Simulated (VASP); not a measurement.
A run of VASP 6.6.1:

File INCAR:

```
SYSTEM = Y
ALGO = Fast
EDIFF = 1E-6
ENCUT = 520
GGA = PE
ISIF = 2
ISMEAR = 0
LASPH = .True.
LCHARG = .True.
LELF = .True.
LREAL = .False.
LVHAR = .True.
LWAVE = .False.
NBANDS = 30
NELM = 80
PREC = Accurate
SIGMA = 0.1
```

File KPOINTS:

```
k-points
0
Gamma
  15 15 4
  0 0 0
```

Contents of POSCAR:

```
Y
1.0
    3.5992841535      0.0000000000      0.0000000000
   -1.7996420767      3.1170715124      0.0000000000
    0.0000000000      0.0000000000     11.5724886826
Y
4
Direct
    0.0000000000      0.0000000000      0.0000000000
    0.3333333333      0.6666666667      0.2500000000
    0.0000000000      0.0000000000      0.5000000000
    0.6666666667      0.3333333333      0.7500000000
```

Potentials or basis: VASP PAW PBE potentials, release 64 (Y_sv).

Launch:

```sh
$ cat potpaw_PBE.64/Y_sv/POTCAR > POTCAR
$ mpirun -np 1 vasp_std > vasp.out
```

Hardware: 1 thread of Intel(R) Xeon(R) Platinum 8375C CPU @ 2.90GHz (Ice Lake), on a shared host.

**Question.** How long does it take, and how much memory?

**Answer.** Wall time 12 min on 1 thread of Intel(R) Xeon(R) Platinum 8375C CPU @ 2.90GHz (Ice Lake), with other jobs on the host, peak memory 0.42 GiB. Counts: scf iterations 20, k points 81.
